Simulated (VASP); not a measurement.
# Si in VASP: notebook

The runs below take Si through relaxation of cell and atoms, single point, with PBE.

All numbers are computed with VASP 6.6.1; they aren't measurements. Logs are shortened: lines on timing, memory, paths and dates and some standing lists are left out, and cuts for length are marked.

### Step 1. The cell of the first run

Symmetry: P2/m, No. 10, monoclinic system. Conventional cell: a = 3.828 Å, b = 6.967 Å, c = 3.932 Å, α = 90.00°, β = 91.72°, γ = 90.00°. Within 3.1 Å of Si (site symmetry 2) lie 4 Si at 2.37 to 2.39 Å. Si (site symmetry m) has 8 Si at 2.33 to 3.33 Å within 3.4 Å. Within 3.0 Å of Si (site symmetry m) lie 5 Si at 2.25 to 2.85 Å.

### Step 2. Relaxation of cell and atoms, PBE

The input, INCAR:

```
SYSTEM = Si
ALGO = Normal
EDIFF = 1E-7
EDIFFG = -0.04
ENCUT = 600
GGA = PE
IBRION = 2
ISIF = 3
ISMEAR = 0
LASPH = .True.
LCHARG = .False.
LREAL = .False.
LWAVE = .False.
NELM = 80
NSW = 90
PREC = Accurate
SIGMA = 0.1
```

The input, KPOINTS:

```
k-points
0
Gamma
  4 4 4
  0 0 0
```

The input, POSCAR:

```
Si
1.0
    3.8280068065      0.0000000000      0.0000000000
    0.0000000000      6.9666474130      0.0000000000
   -0.1181604528      0.0000000000      3.9303352576
Si
6
Direct
    0.0000000000      0.7541579415      0.5000000000
    0.0000000000      0.2458420585      0.5000000000
    0.7561536033      0.5000000000      0.1707495655
    0.2438463967      0.5000000000      0.8292504345
    0.2909956262      0.0000000000      0.1944113069
    0.7090043738      0.0000000000      0.8055886931
```

Potentials or basis: VASP PAW PBE potentials, release 64 (Si).

On the command line:

```bash
$ cat potpaw_PBE.64/Si/POTCAR > POTCAR
$ mpirun -np 1 vasp_std > vasp.out
```

OUTCAR:

```text
SYSTEM = Si
   EDIFF = 1E-7
   EDIFFG = -0.04
   ENCUT = 600
   GGA = PE
   IBRION = 2
   ISIF = 3
   ISMEAR = 0
   LASPH = .True.
   LREAL = .False.
   NELM = 80
   NSW = 90
   PREC = Accurate

 ion  position               nearest neighbor table
   1  0.000  0.754  0.500-   3 2.37   4 2.37   5 2.39   6 2.39
   2  0.000  0.246  0.500-   3 2.37   4 2.37   5 2.39   6 2.39
   3  0.756  0.500  0.171-   4 2.33   4 2.34   1 2.37   2 2.37   4 3.15
   4  0.244  0.500  0.829-   3 2.33   3 2.34   2 2.37   1 2.37   3 3.15
   5  0.291  0.000  0.194-   6 2.25   2 2.39   1 2.39   6 2.66   6 2.85
   6  0.709  0.000  0.806-   5 2.25   2 2.39   1 2.39   5 2.66   5 2.85

  LATTYP: Found a simple monoclinic cell.
 ALAT       =     3.8280068065
 B/A-ratio  =     1.8199151060
 C/A-ratio  =     1.0271954116
 COS(beta)  =    -0.0300501313

  Lattice vectors:

 A1 = (   3.8280068065,   0.0000000000,   0.0000000000)
 A2 = (   0.0000000000,   6.9666474130,   0.0000000000)
 A3 = (  -0.1181604528,   0.0000000000,   3.9303352576)

Analysis of symmetry for initial positions (statically):
=====================================================================
 Subroutine PRICEL returns:
 Original cell was already a primitive cell.

 Routine SETGRP: Setting up the symmetry group for a
 simple monoclinic supercell.

 Subroutine GETGRP returns: Found  4 space group operations
 (whereof  4 operations were pure point group operations)
 out of a pool of  4 trial point group operations.

The static configuration has the point symmetry C_2h.

Analysis of symmetry for dynamics (positions and initial velocities):
=====================================================================
 Subroutine PRICEL returns:
 Original cell was already a primitive cell.

 Routine SETGRP: Setting up the symmetry group for a
 simple monoclinic supercell.

 Subroutine GETGRP returns: Found  4 space group operations
 (whereof  4 operations were pure point group operations)
 out of a pool of  4 trial point group operations.

The dynamic configuration has the point symmetry C_2h.

 Subroutine INISYM returns: Found  4 space group operations
 (whereof  4 operations are pure point group operations),
 and found     1 'primitive' translations

----------------------------------------------------------------------------------------

                                     Primitive cell

  volume of cell :     104.8156

  direct lattice vectors                    reciprocal lattice vectors
     3.828006806  0.000000000  0.000000000     0.261232555  0.000000000  0.007853619
     0.000000000  6.966647413  0.000000000     0.000000000  0.143541067  0.000000000
    -0.118160453  0.000000000  3.930335258     0.000000000  0.000000000  0.254431221

  length of vectors
     3.828006806  6.966647413  3.932111027     0.261350583  0.143541067  0.254431221

  position of ions in fractional coordinates (direct lattice)
     1.000000000  0.754157941  0.500000000
     1.000000000  0.245842059  0.500000000
     0.756153603  0.500000000  0.170749566
     0.243846397  0.500000000  0.829250434
     0.290995626  0.000000000  0.194411307
     0.709004374  0.000000000  0.805588693

  ion indices of the primitive-cell ions
   primitive index   ion index
                 1           1
                 2           2
                 3           3
                 4           4
                 5           5
                 6           6

----------------------------------------------------------------------------------------

 KPOINTS: k-points

Automatic generation of k-mesh.
 Grid dimensions read from file:
 generate k-points for:    4    4    4

 Generating k-lattice:

  Cartesian coordinates                     Fractional coordinates (reciprocal lattice)
     0.065308139  0.000000000  0.001963405     0.250000000  0.000000000 -0.000000000
     0.000000000  0.035885267  0.000000000     0.000000000  0.250000000  0.000000000
     0.000000000  0.000000000  0.063607805     0.000000000  0.000000000  0.250000000

  Length of vectors
     0.065337646  0.035885267  0.063607805

  Shift w.r.t. Gamma in fractional coordinates (k-lattice)
     0.000000000  0.000000000  0.000000000

 Subroutine IBZKPT returns following result:
 ===========================================

 Found     30 irreducible k-points:

 Following reciprocal coordinates:
            Coordinates               Weight
  0.000000  0.000000  0.000000      1.000000
  0.250000  0.000000  0.000000      2.000000
  0.500000  0.000000  0.000000      1.000000
  0.000000  0.250000  0.000000      2.000000
  0.250000  0.250000  0.000000      4.000000
  0.500000  0.250000  0.000000      2.000000
[... 16 lines left out ...]
  0.250000  0.000000  0.500000      2.000000
  0.500000  0.000000  0.500000      1.000000
 [... further k-points ...]
   k-points           NKPTS =     30   k-points in BZ     NKDIM =     30   number of bands    NBANDS=     16
   number of dos      NEDOS =    301   number of ions     NIONS =      6
   total plane-waves  NPLWV =  57344
   dimension x,y,z NGX =    32 NGY =   56 NGZ =   32
   dimension x,y,z NGXF=    64 NGYF=  112 NGZF=   64
   ions per type =               6
   NGX,Y,Z   is equivalent  to a cutoff of  13.90, 13.36, 13.53 a.u.
   NGXF,Y,Z  is equivalent  to a cutoff of  27.79, 26.73, 27.06 a.u.
 SYSTEM =  Si
   PREC   = accura    normal or accurate (medium, high low for compatibility)
   ISTART =      0    job   : 0-new  1-cont  2-samecut
   ICHARG =      2    charge: 1-file 2-atom 10-const
   ISPIN  =      1    spin polarized calculation?
   LNONCOLLINEAR =      F non collinear calculations
   LSORBIT =      F    spin-orbit coupling
   LASPH  =      T    aspherical Exc in radial PAW
   ENCUT  =  600.0 eV  44.10 Ry    6.64 a.u.   7.65 13.91  7.85*2*pi/ulx,y,z
   NELM   =     80;   NELMIN=  2; NELMDL= -5     # of ELM steps
   EDIFF  = 0.1E-06   stopping-criterion for ELM
   LREAL  =      F    real-space projection
   EDIFFG = -.4E-01   stopping-criterion for IOM
   NSW    =     90    number of steps for IOM
   IBRION =      2    ionic relax: 0-MD 1-quasi-New 2-CG
   NFREE  =      1    steps in history (QN), initial steepest desc. (CG)
   ISIF   =      3    stress and relaxation
   ISYM   =      2    0-nonsym 1-usesym 2-fastsym
   POTIM  = 0.5000    time-step for ionic-motion
   TEBEG  =    0.0;   TEEND  =   0.0 temperature during run
   PSTRESS=    0.0 pullay stress
   NELECT =      24.0000    total number of electrons
   NUPDOWN=      -1.0000    fix difference up-down
   EMIN   =  10.00;   EMAX   =-10.00  energy-range for DOS
   EFERMI =   0.00;   METHOD = LEGACY
   ISMEAR =     0;   SIGMA  =   0.10  broadening in eV -4-tet -1-fermi 0-gaus
   EFERMI_NEDOS =   21; number of points for ismear=-14 and -15
   IALGO  =     38    algorithm
   IMIX   =      4    mixing-type and parameters
     AMIX     =   0.40;   BMIX     =  1.00
     AMIX_MAG =   1.60;   BMIX_MAG =  1.00
  volume/ion in A,a.u.               =      17.47       117.89
  Fermi-wavevector in a.u.,A,eV,Ry     =   1.001544  1.892643 13.647863  1.003090
  Thomas-Fermi vector in A             =   2.133973
   LORBIT       =      0    0 simple, 1 ext, 2 COOP (PROOUT), +10 PAW based schemes
   GGA     = PE    functional components
   LHFCALC =     F    Hartree Fock is set to
   AEXX    =    0.0000 exact exchange contribution
   IVDW    =     0    specifies the selected vdW correction
   LEPSILON=     F    determine dielectric tensor
   LRPA    =     F    only Hartree local field effects (RPA)
 conjugate gradient relaxation of ions
 non-spin polarized calculation
 Gauss-broadening in eV      SIGMA  =   0.10
  energy-cutoff  :      600.00
  volume of cell :      104.82
 maximum number of plane-waves:      3528
 NGX is ok and might be reduce to    32
   NGX = 15   NGY = 27   NGZ = 15

--------------------------------------- Ionic step        1  -------------------------------------------

 number of electron      24.0000000 magnetization

 Free energy of the ion-electron system (eV)
  ---------------------------------------------------
  ext. energy  EPLUGINS =         0.00000000
  ---------------------------------------------------
  free energy    TOTEN  =       -30.88053324 eV

  energy without entropy =      -30.87607121  energy(sigma->0) =      -30.87830223

------------------------ aborting loop because EDIFF is reached ----------------------------------------

  FORCE on cell =-STRESS in cart. coord.  units (eV):
  Direction    XX          YY          ZZ          XY          YZ          ZX
  --------------------------------------------------------------------------------------
  -------------------------------------------------------------------------------------
  Total        2.9372098     -0.6218825      1.6291666      0.0000000      0.0000000     -0.9297301
  in kB       44.8972163     -9.5058904     24.9029017      0.0000000      0.0000000    -14.2115459
  external PRESSURE =      20.0980759 kB  Pullay stress =       0.0000000 kB
[... 101 lines left out ...]
  FREE ENERGIE OF THE ION-ELECTRON SYSTEM (eV)
  ---------------------------------------------------
  free  energy   TOTEN  =       -31.0258682069 eV

  energy  without entropy=      -31.0227862324  energy(sigma->0) =      -31.02432722

[... ionic steps 4 to 13 ...]

--------------------------------------- Ionic step       14  -------------------------------------------

 number of electron      24.0000001 magnetization

------------------------ aborting loop because EDIFF is reached ----------------------------------------

  FORCE on cell =-STRESS in cart. coord.  units (eV):
  Direction    XX          YY          ZZ          XY          YZ          ZX
  --------------------------------------------------------------------------------------
  -------------------------------------------------------------------------------------
  Total        0.0323084     -0.0567090     -0.2608881      0.0000000      0.0000000     -0.0758346
  in kB        0.4777644     -0.8385910     -3.8579161      0.0000000      0.0000000     -1.1214139
  external PRESSURE =      -1.4062476 kB  Pullay stress =       0.0000000 kB
[... 65 lines left out ...]
  energy  without entropy=      -31.1172304388  energy(sigma->0) =      -31.11837489

--------------------------------------- Ionic step       16  -------------------------------------------

 number of electron      24.0000001 magnetization

 Free energy of the ion-electron system (eV)
  ---------------------------------------------------
  ext. energy  EPLUGINS =         0.00000000
  ---------------------------------------------------
  free energy    TOTEN  =       -31.11977946 eV

  energy without entropy =      -31.11748644  energy(sigma->0) =      -31.11863295

 E-fermi :   7.2055     XC(G=0): -10.0522

 val. band max:        7.1358747354   @ k =   0.5000   0.2500   0.5000
 cond. band min:       7.2784438545   @ k =   0.0000   0.2500   0.5000
 fundamental gap:      0.1425691191
 Fermi energy:         7.2055483313

 k-point     1 :       0.0000    0.0000    0.0000
  band No.  band energies     occupation
      1      -5.6295      2.00000
      2      -3.5283      2.00000
      3      -1.8194      2.00000
      4       2.0194      2.00000
      5       2.5726      2.00000
      6       3.0879      2.00000
[... 8 lines left out ...]
     15       8.0970      0.00000
     16       8.1749      0.00000
[... 420 lines left out ...]
  band No.  band energies     occupation
      1      -2.6711      2.00000
      2      -1.5759      2.00000
      3      -0.9026      2.00000
      4      -0.3458      2.00000
      5       0.2067      2.00000
      6       0.9608      2.00000
[... 8 lines left out ...]
     15      10.1543      0.00000
     16      10.5954      0.00000

 [... further k-points ...]

------------------------ aborting loop because EDIFF is reached ----------------------------------------

  FORCE on cell =-STRESS in cart. coord.  units (eV):
  Direction    XX          YY          ZZ          XY          YZ          ZX
  --------------------------------------------------------------------------------------
  -------------------------------------------------------------------------------------
  Total        0.1331177      0.0860436      0.0292828      0.0000000      0.0000000      0.0687558
  in kB        1.9744290      1.2762163      0.4343281      0.0000000      0.0000000      1.0198009
  external PRESSURE =       1.2283245 kB  Pullay stress =       0.0000000 kB
[... 21 lines left out ...]
  FREE ENERGIE OF THE ION-ELECTRON SYSTEM (eV)
  ---------------------------------------------------
  free  energy   TOTEN  =       -31.1197794580 eV

  energy  without entropy=      -31.1174864392  energy(sigma->0) =      -31.11863295

 reached required accuracy - stopping structural energy minimisation
```

Run time: 5.4 min. Hardware: 1 thread of Intel Xeon Platinum 8488C (Sapphire Rapids), shared host; peak memory 0.24 GiB.

What came out:

- Free energy: -31.1198 eV
- Relaxed volume: 18.00 Å³/atom
- Relaxed cell: a = 3.879 Å, b = 6.961 Å, c = 4.001 Å, α = 90.00°, β = 90.08°, γ = 90.00°
- Space group after relaxing (to 0.1 Å): Pccm (No. 49)
- Energy gained by relaxing: 39.9 meV/atom
- Ionic steps: 16
- Pressure after relaxing: 0.1 GPa
- Largest force after relaxing: 0.029 eV/Å
- Band gap on the k mesh: zero (bands 12 and 13 overlap by 0.14 eV)

Forces on the atoms (eV/Å):
```
Si   0.000 -0.018  0.000
Si   0.000  0.018  0.000
Si   0.001  0.000  0.009
Si  -0.001  0.000 -0.009
Si   0.018  0.000  0.023
Si  -0.018  0.000 -0.023
```

The path:
| step | energy change (eV) | largest force (eV/Å) | pressure (GPa) | volume (Å³) |
| --- | --- | --- | --- | --- |
| 1 | 0.0000 | 1.7002 | 2.01 | 104.82 |
| 2 | -0.1359 | 0.3789 | -0.56 | 108.15 |
| 3 | -0.1453 | 0.2583 | -0.17 | 107.41 |
| 4 | -0.1569 | 0.2561 | 0.12 | 107.26 |
| 5 | -0.1607 | 0.2533 | 0.41 | 107.12 |
| 6 | -0.1700 | 0.2986 | 0.16 | 107.52 |
| 7 | -0.1882 | 0.3459 | -0.47 | 108.71 |
| 8 | -0.1953 | 0.3306 | -0.45 | 108.77 |
| 9 | -0.2085 | 0.3294 | -0.34 | 108.98 |
| 10 | -0.2095 | 0.3829 | -0.27 | 109.06 |
| 11 | -0.2195 | 0.3024 | -0.24 | 108.92 |
| 12 | -0.2329 | 0.1929 | -0.02 | 108.49 |
| 13 | -0.2363 | 0.1325 | -0.08 | 108.43 |
| 14 | -0.2377 | 0.1044 | -0.14 | 108.35 |
| 15 | -0.2390 | 0.0480 | 0.01 | 108.16 |
| 16 | -0.2392 | 0.0285 | 0.12 | 108.02 |

Final structure:
```cif
data_structure
_symmetry_space_group_name_H-M 'P 1'
_symmetry_Int_Tables_number 1
_cell_length_a 3.8790
_cell_length_b 6.9608
_cell_length_c 4.0006
_cell_angle_alpha 90.000
_cell_angle_beta 90.083
_cell_angle_gamma 90.000
_cell_volume 108.02
loop_
_atom_site_label
_atom_site_type_symbol
_atom_site_fract_x
_atom_site_fract_y
_atom_site_fract_z
_atom_site_occupancy
Si1 Si 0.00000 0.75026 0.50000 1
Si2 Si 0.00000 0.24974 0.50000 1
Si3 Si 0.74993 0.50000 0.17544 1
Si4 Si 0.25007 0.50000 0.82456 1
Si5 Si 0.25016 0.00000 0.17527 1
Si6 Si 0.74984 0.00000 0.82473 1
```

Caveat: the k points lie up to 0.40 Å⁻¹ apart in the final cell; semilocal functionals underestimate gaps, and a narrow one can read as zero.

(Part 1 of 2 ends here.)

The gap in the log of VASP goes by the Fermi energy; the results here count the filled bands.